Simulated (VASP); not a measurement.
# As2Pb3 (an interface model) in VASP: single point with PBE+D4

Aim: the single point of As2Pb3 (an interface model) with PBE+D4.

All numbers are computed with VASP 6.6.1; they aren't measurements. Logs are shortened: lines on timing, memory, paths and dates and some standing lists are left out, and cuts for length are marked.

**1. The cell of the first run**

The cell holds layers of an interface, 5 atoms: a = 3.566 Å, b = 3.566 Å, c = 24.027 Å, α = 90.00°, β = 90.00°, γ = 120.00°.

**2. Single point, PBE+D4**

INCAR

```
  PREC = Accurate
  ENCUT = 400
  EDIFF = 1E-6
  ISMEAR = 1
  SIGMA = 0.1
  LREAL = F
  LASPH = T
  NELM = 120
  ALGO = Normal
  ISIF = 2
  LWAVE = F
  LCHARG = F
  LDIPOL = T
  IDIPOL = 3
  DIPOL = 0.5 0.5 0.507
  GGA = PE
  IVDW = 13
  NBANDS = 34
  GGA_COMPAT = F
  NELMDL = -8
```

KPOINTS

```
regular mesh
0
Gamma
  12 12 1
```

POSCAR

```
As2Pb3
1.0
    3.5655719534      0.0000000000      0.0000000000
   -1.7827859767      3.0878758907      0.0000000000
    0.0000000000      0.0000000000     24.0274036644
Pb As
3 2
Direct
    0.0000000000      0.0000000000      0.2913340158
    0.6666666667      0.3333333333      0.4028577037
    0.3333333333      0.6666666667      0.5155188631
    0.6666666667      0.3333333333      0.6341407582
    0.3333333333      0.6666666667      0.6927735268
```

Potentials or basis: VASP PAW PBE potentials, release 64 (Pb_d, As).

Launch:

```sh
$ cat potpaw_PBE.64/Pb_d/POTCAR potpaw_PBE.64/As/POTCAR > POTCAR
$ mpirun -np 1 vasp_std > vasp.out
```

OUTCAR:

```text
PREC = Accurate
   ENCUT = 400
   EDIFF = 1E-6
   ISMEAR = 1
   LREAL = F
   LASPH = T
   NELM = 120
   ISIF = 2
   GGA = PE
   IVDW = 13
   NELMDL = -8

 ion  position               nearest neighbor table
   1  0.000  0.000  0.291-   2 3.38   2 3.38   2 3.38
   2  0.667  0.333  0.403-   1 3.38   1 3.38   1 3.38   3 3.40   3 3.40   3 3.40
   3  0.333  0.667  0.516-   2 3.40   2 3.40   2 3.40   4 3.52   4 3.52   4 3.52
   4  0.667  0.333  0.634-   5 2.49   5 2.49   5 2.49   3 3.52   3 3.52   3 3.52
   5  0.333  0.667  0.693-   4 2.49   4 2.49   4 2.49

  LATTYP: Found a hexagonal cell.
 ALAT       =     3.5655719534
 C/A-ratio  =     6.7387235424

  Lattice vectors:

 A1 = (   3.5655719534,   0.0000000000,   0.0000000000)
 A2 = (  -1.7827859767,   3.0878758907,   0.0000000000)
 A3 = (   0.0000000000,   0.0000000000,  24.0274036644)

Analysis of symmetry for initial positions (statically):
=====================================================================
 Subroutine PRICEL returns:
 Original cell was already a primitive cell.

 Routine SETGRP: Setting up the symmetry group for a
 hexagonal supercell.

 Subroutine GETGRP returns: Found  6 space group operations
 (whereof  6 operations were pure point group operations)
 out of a pool of 24 trial point group operations.

The static configuration has the point symmetry C_3v.

Analysis of symmetry for dynamics (positions and initial velocities):
=====================================================================
 Subroutine PRICEL returns:
 Original cell was already a primitive cell.

 Routine SETGRP: Setting up the symmetry group for a
 hexagonal supercell.

 Subroutine GETGRP returns: Found  6 space group operations
 (whereof  6 operations were pure point group operations)
 out of a pool of 24 trial point group operations.

The dynamic configuration has the point symmetry C_3v.

 Subroutine INISYM returns: Found  6 space group operations
 (whereof  6 operations are pure point group operations),
 and found     1 'primitive' translations

----------------------------------------------------------------------------------------

                                     Primitive cell

  volume of cell :     264.5428

  direct lattice vectors                    reciprocal lattice vectors
     3.565571953  0.000000000  0.000000000     0.280459913  0.161923606  0.000000000
    -1.782785977  3.087875891  0.000000000     0.000000000  0.323847213  0.000000000
[... 95 lines left out ...]
   PSTRESS=    0.0 pullay stress
   NELECT =      52.0000    total number of electrons
   NUPDOWN=      -1.0000    fix difference up-down
   EMIN   =  10.00;   EMAX   =-10.00  energy-range for DOS
   EFERMI =   0.00;   METHOD = LEGACY
   ISMEAR =     1;   SIGMA  =   0.10  broadening in eV -4-tet -1-fermi 0-gaus
   EFERMI_NEDOS =   21; number of points for ismear=-14 and -15
   IALGO  =     38    algorithm
   IMIX   =      4    mixing-type and parameters
     AMIX     =   0.40;   BMIX     =  1.00
     AMIX_MAG =   1.60;   BMIX_MAG =  1.00
  volume/ion in A,a.u.               =      52.91       357.04
  Fermi-wavevector in a.u.,A,eV,Ry     =   0.951869  1.798772 12.327629  0.906055
  Thomas-Fermi vector in A             =   2.080379
   LORBIT       =      0    0 simple, 1 ext, 2 COOP (PROOUT), +10 PAW based schemes
   GGA     = PE    functional components
   LHFCALC =     F    Hartree Fock is set to
   AEXX    =    0.0000 exact exchange contribution
   IVDW    =    13    specifies the selected vdW correction
   LEPSILON=     F    determine dielectric tensor
   LRPA    =     F    only Hartree local field effects (RPA)
 non-spin polarized calculation
 Methfessel and Paxton  Order N= 1 SIGMA  =   0.10
  energy-cutoff  :      400.00
  volume of cell :      264.54
 maximum number of plane-waves:      4844
 NGX is ok and might be reduce to    24
   NGX = 11   NGY = 11   NGZ = 79

 dipolmoment           0.000000      0.000000     -0.081058 electrons x Angstroem

 number of electron      51.9999995 magnetization

 dipolmoment           0.000000      0.000000      0.032187 electrons x Angstroem

 Free energy of the ion-electron system (eV)
  ---------------------------------------------------
  ext. energy  EPLUGINS =         0.00000000
  ---------------------------------------------------
  free energy    TOTEN  =       -19.67455467 eV

  energy without entropy =      -19.67301385  energy(sigma->0) =      -19.67404106

 E-fermi :   1.4846     XC(G=0):  -5.7378

 val. band max:        1.4663779140   @ k =   0.4167   0.0000   0.0000
 cond. band min:       1.5097096937   @ k =   0.2500   0.0833   0.0000
 fundamental gap:      0.0433317797
 Fermi energy:         1.4845618368

 k-point     1 :       0.0000    0.0000    0.0000
  band No.  band energies     occupation
      1     -15.6729      2.00000
      2     -15.6313      2.00000
      3     -15.6209      2.00000
      4     -15.6209      2.00000
      5     -15.5884      2.00000
      6     -15.5884      2.00000
[... 692 lines left out ...]
     33       4.2319      0.00000
     34       5.5381      0.00000

------------------------ aborting loop because EDIFF is reached ----------------------------------------

 vacuum level on the upper side and lower side of the slab       (xc-potential included)         0.241        -0.312

  DFT-D4 for vdW energy calculation

  Edisp (eV):   -1.77595

  FORCE on cell =-STRESS in cart. coord.  units (eV):
  Direction    XX          YY          ZZ          XY          YZ          ZX
  --------------------------------------------------------------------------------------
  -------------------------------------------------------------------------------------
  Total      -0.68370    -0.68370     0.02751     0.00000     0.00000     0.00000
  in kB      -4.14078    -4.14078     0.16662     0.00000     0.00000     0.00000
  external pressure =       -2.70 kB  Pullay stress =        0.00 kB

 VOLUME and BASIS-vectors are now :
 -----------------------------------------------------------------------------
  energy-cutoff  :      400.00
  volume of cell :      264.54
      direct lattice vectors                 reciprocal lattice vectors
     3.565571953  0.000000000  0.000000000     0.280459913  0.161923606  0.000000000
    -1.782785977  3.087875891  0.000000000     0.000000000  0.323847213  0.000000000
     0.000000000  0.000000000 24.027403664     0.000000000  0.000000000  0.041619145

 POSITION                                       TOTAL-FORCE (eV/Angst)
 -----------------------------------------------------------------------------------
      0.00000      0.00000      7.00000        -0.000000      0.000000     -0.000404
      1.78279      1.02929      9.67962         0.000000     -0.000000     -0.003136
     -0.00000      2.05858     12.38658        -0.000000      0.000000      0.003668
      1.78279      1.02929     15.23676         0.000000     -0.000000     -0.070315
     -0.00000      2.05858     16.64555         0.000000     -0.000000      0.070187
 -----------------------------------------------------------------------------------
    total drift:                                0.000000      0.000000      0.000624

  FREE ENERGIE OF THE ION-ELECTRON SYSTEM (eV)
  ---------------------------------------------------
  free  energy   TOTEN  =       -21.4505085826 eV

  energy  without entropy=      -21.4489677632  energy(sigma->0) =      -21.44999498

 vacuum level on the upper side and lower side of the slab         5.629         5.015
```

Wall time 4.3 min (1 thread of AMD EPYC (Zen 4), shared host); peak memory 0.31 GiB.

Results:

```yaml
Free_energy: -21.4505 eV
Largest_force: 0.070 eV/Å
Band_gap_on_the_k_mesh: zero (bands 26 and 27 overlap by 2.76 eV)
Dispersion_energy_per_atom: -0.355 eV
```

Forces on the atoms (eV/Å):
```
Pb   0.000  0.000  0.000
Pb   0.000  0.000 -0.003
Pb   0.000  0.000  0.004
As   0.000  0.000 -0.070
As   0.000  0.000  0.070
```

Caveat: spin-orbit coupling is left out, which moves the levels of the heavy elements.

The gap in the log of VASP goes by the Fermi energy; the results here count the filled bands.